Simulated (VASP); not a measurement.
# Ga27BiP26 (a cell with a defect): single point with PBE

Ga27BiP26 (a cell with a defect):

```
CELL_PARAMETERS angstrom
0.00000 8.17575 8.17575
8.17575 0.00000 8.17575
8.17575 8.17575 0.00000
ATOMIC_POSITIONS crystal
Ga 0.99206 0.99206 0.99206
Ga 0.99206 0.99206 0.35715
Ga 0.00020 0.00020 0.66646
Ga 0.99206 0.35715 0.99206
Ga 0.99927 0.33360 0.33360
Ga 0.99927 0.33360 0.66687
Ga 0.00020 0.66646 0.00020
Ga 0.99927 0.66687 0.33360
Ga 0.00020 0.66646 0.66646
Ga 0.35715 0.99206 0.99206
Ga 0.33360 0.99927 0.33360
Ga 0.33360 0.99927 0.66687
Ga 0.33360 0.33360 0.99927
Ga 0.33333 0.33333 0.33333
Ga 0.33360 0.33360 0.66687
Ga 0.33360 0.66687 0.99927
Ga 0.33360 0.66687 0.33360
Ga 0.33277 0.66685 0.66685
Ga 0.66646 0.00020 0.00020
Ga 0.66687 0.99927 0.33360
Ga 0.66646 0.00020 0.66646
Ga 0.66687 0.33360 0.99927
Ga 0.66687 0.33360 0.33360
Ga 0.66685 0.33277 0.66685
Ga 0.66646 0.66646 0.00020
Ga 0.66685 0.66685 0.33277
Ga 0.66685 0.66685 0.66685
Bi 0.08333 0.08333 0.08333
P 0.08368 0.08368 0.41971
P 0.08368 0.08368 0.74626
P 0.08368 0.41971 0.08368
P 0.08325 0.41670 0.41670
P 0.08368 0.41971 0.74626
P 0.08368 0.74626 0.08368
P 0.08368 0.74626 0.41971
P 0.08283 0.75017 0.75017
P 0.41971 0.08368 0.08368
P 0.41670 0.08325 0.41670
P 0.41971 0.08368 0.74626
P 0.41670 0.41670 0.08325
P 0.41670 0.41670 0.41670
P 0.41693 0.41693 0.74974
P 0.41971 0.74626 0.08368
P 0.41693 0.74974 0.41693
P 0.41693 0.74974 0.74974
P 0.74626 0.08368 0.08368
P 0.74626 0.08368 0.41971
P 0.75017 0.08283 0.75017
P 0.74626 0.41971 0.08368
P 0.74974 0.41693 0.41693
P 0.74974 0.41693 0.74974
P 0.75017 0.75017 0.08283
P 0.74974 0.74974 0.41693
P 0.75017 0.75017 0.75017
```

```json
{"Program": "VASP 6.6.1", "Task": "single point", "Functional": "PBE", "Potentials or basis": "VASP PAW PBE potentials, release 64 (Ga_d, Bi_d, P)", "Cutoff": "520 eV", "k mesh": "3 × 3 × 3", "Occupations": "fermi-dirac, width 0.01 eV", "Spin": "no spin polarisation", "Dipole correction": "no", "Further INCAR settings": "LREAL = Auto; ALGO = Normal; EDIFF = 1e-06; NBANDS = 281"}
```

| Quantity | Value |
| --- | --- |
| Pressure | 3.9 GPa |
| Largest force | 0.012 eV/Å |
| Band gap on the k mesh | 1.34 eV |

Forces on the atoms (eV/Å):
```
Ga  -0.002 -0.002 -0.002
Ga   0.002  0.002 -0.002
Ga   0.000  0.000  0.007
Ga   0.002 -0.002  0.002
Ga   0.002 -0.001 -0.001
Ga   0.001 -0.002 -0.001
Ga   0.000  0.007  0.000
Ga   0.001 -0.001 -0.002
Ga  -0.007  0.000  0.000
Ga  -0.002  0.002  0.002
Ga  -0.001  0.002 -0.001
Ga  -0.002  0.001 -0.001
Ga  -0.001 -0.001  0.002
Ga   0.000  0.000  0.000
Ga   0.001  0.001  0.002
Ga  -0.002 -0.001  0.001
Ga   0.001  0.002  0.001
Ga   0.007 -0.007 -0.007
Ga   0.007  0.000  0.000
Ga  -0.001  0.001 -0.002
Ga   0.000 -0.007  0.000
Ga  -0.001 -0.002  0.001
Ga   0.002  0.001  0.001
Ga  -0.007  0.007 -0.007
Ga   0.000  0.000 -0.007
Ga  -0.007 -0.007  0.007
Ga   0.007  0.007  0.007
Bi   0.000  0.000  0.000
P    0.002  0.002 -0.006
P   -0.002 -0.002 -0.006
P    0.002 -0.006  0.002
P   -0.002  0.002  0.002
P    0.006 -0.002  0.002
P   -0.002 -0.006 -0.002
P    0.006  0.002 -0.002
P   -0.006  0.006  0.006
P   -0.006  0.002  0.002
P    0.002 -0.002  0.002
P   -0.002  0.006  0.002
P    0.002  0.002 -0.002
P   -0.002 -0.002 -0.002
P    0.000  0.000 -0.003
P   -0.002  0.002  0.006
P    0.000 -0.003  0.000
P    0.003  0.000  0.000
P   -0.006 -0.002 -0.002
P    0.002  0.006 -0.002
P    0.006 -0.006  0.006
P    0.002 -0.002  0.006
P   -0.003  0.000  0.000
P    0.000  0.003  0.000
P    0.006  0.006 -0.006
P    0.000  0.000  0.003
P   -0.006 -0.006 -0.006
```

Levels at points of the mesh, in eV from the valence-band top:
```tsv
k point	band 246	band 247	band 248	band 249	band 250	band 251
(0.00, 0.00, 0.00)	0.00	0.00	0.00	1.38	1.48	1.48
```

Wall time 3.5 min on 1 × NVIDIA H100 80GB with 1 thread of Intel Xeon 8481C (shared host), peak memory 2.3 GiB.

Caveat: spin-orbit coupling is left out, which moves the levels of the heavy elements.
